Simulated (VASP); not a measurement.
AlP: single point with PBE+D3(BJ)

System: AlP, a slab with vacuum.

```
CELL_PARAMETERS angstrom
3.92686 0.00000 0.00000
-1.96343 3.40076 0.00000
0.00000 0.00000 17.50355
ATOMIC_POSITIONS crystal
Al 0.33333 0.66667 0.25709
Al 0.66667 0.33333 0.47258
P 0.66667 0.33333 0.25719
P 0.00000 0.00000 0.47268
```

This cell differs from its parent crystal: layers slid over each other.

```json
{
  "Program": "VASP 6.6.1",
  "Task": "single point",
  "Functional": "PBE",
  "Dispersion": "D3(BJ)",
  "Potentials or basis": "VASP PAW PBE potentials, release 64 (Al, P)",
  "Cutoff": "400 eV",
  "k mesh": "9 × 9 × 1",
  "Occupations": "gaussian, width 0.05 eV",
  "Spin": "no spin polarisation"
}
```

```yaml
Largest_force: 0.229 eV/Å
Band_gap_on_the_k_mesh: 1.95 eV (least direct gap 2.17 eV)
Dispersion_energy_per_atom: -0.179 eV
```

Forces on the atoms (eV/Å):
```
Al   0.000  0.000  0.135
Al   0.000  0.000 -0.229
P    0.000  0.000  0.060
P    0.000  0.000  0.035
```

Levels at points of the mesh, in eV from the valence-band top:
```csv
k point,band 6,band 7,band 8,band 9,band 10,band 11
"(0.00, 0.00, 0.00)",-1.24,-0.88,-0.88,2.12,2.60,4.27
```

It took 80 s on 1 thread of Intel(R) Xeon(R) Processor (Emerald Rapids) (shared host), peak memory 0.29 GiB.

Caveat: the cell differs from its parent crystal (layers slid over each other).
